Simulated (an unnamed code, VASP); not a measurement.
**One calculation of Ce, two programs**

INCAR

```
SYSTEM = Ce
PREC = Accurate
ENCUT = 500
EDIFF = 1E-6
ISMEAR = -1
SIGMA = 0.01
LREAL = .False.
LASPH = .True.
NELM = 200
ALGO = Normal
ISIF = 2
LWAVE = .False.
LCHARG = .False.
GGA = CA
NBANDS = 12
GGA_COMPAT = .False.
LMAXMIX = 6
```

Contents of KPOINTS:

```
regular mesh
0
Gamma
  12 12 12
  0 0 0
```

File POSCAR:

```
Ce
1.0
    0.0000000000      2.2649297842      2.2649297842
    2.2649297842      0.0000000000      2.2649297842
    2.2649297842      2.2649297842      0.0000000000
Ce
1
Direct
    0.0000000000      0.0000000000      0.0000000000
```

Input for the unnamed code:

```yaml
crystal:
  lattice:
    - [0.0, 2.2649297842, 2.2649297842]
    - [2.2649297842, 0.0, 2.2649297842]
    - [2.2649297842, 2.2649297842, 0.0]
  atoms:
    - { symbol: Ce, position: [0.0, 0.0, 0.0] }
hamiltonian:
  xc: lda
  pseudopotentials:
    kind: paw
    paw:
      Ce: "pseudopotentials/Ce.paw"
basis:
  ecutwfc: 420
  fft_grid_basis: typed
kpoints:
  mp_grid: { grid: [12, 12, 12], shift: [0, 0, 0] }
magnetization:
  spin_polarized: false
scf:
  occupations: { method: fermi_dirac, width: 0.01 }
  lower_state_search: "off"
output:
  stress: true
```

Alike in both runs: task single point; functional LDA; k mesh 12 × 12 × 12; occupations fermi-dirac, width 0.01 eV; no spin polarisation.

```csv
,VASP,unnamed code
version,VASP 6.6.1,unnamed code
potentials or method,"VASP PAW LDA potentials, release 64 (Ce), cutoff 500 eV","plane waves (420 eV) with PAW, scalar-relativistic"
valence electrons in the cell,12,12
```

```tsv
	VASP	unnamed code	unnamed code less VASP
pressure (GPa)	-0.8	-0.3	+0.51
```

LDA's correlation is that of Perdew and Zunger in VASP and of Perdew and Wang (1992) in the unnamed code.

Spin-orbit coupling is off throughout.

Run times:

- unnamed code: 0.92 s of wall time on 2 threads of an Arm Neoverse V1, started by `dft run input.yaml --threads 2 --pin off --max-ram 5120MiB --backend cpu --events-out ev --progress --plain --runs-dir out`.

Each run was timed once on a shared host, so it is rough. A run may also have computed things that aren't shown. The unnamed code was a development build. These times show the scale of the cost.
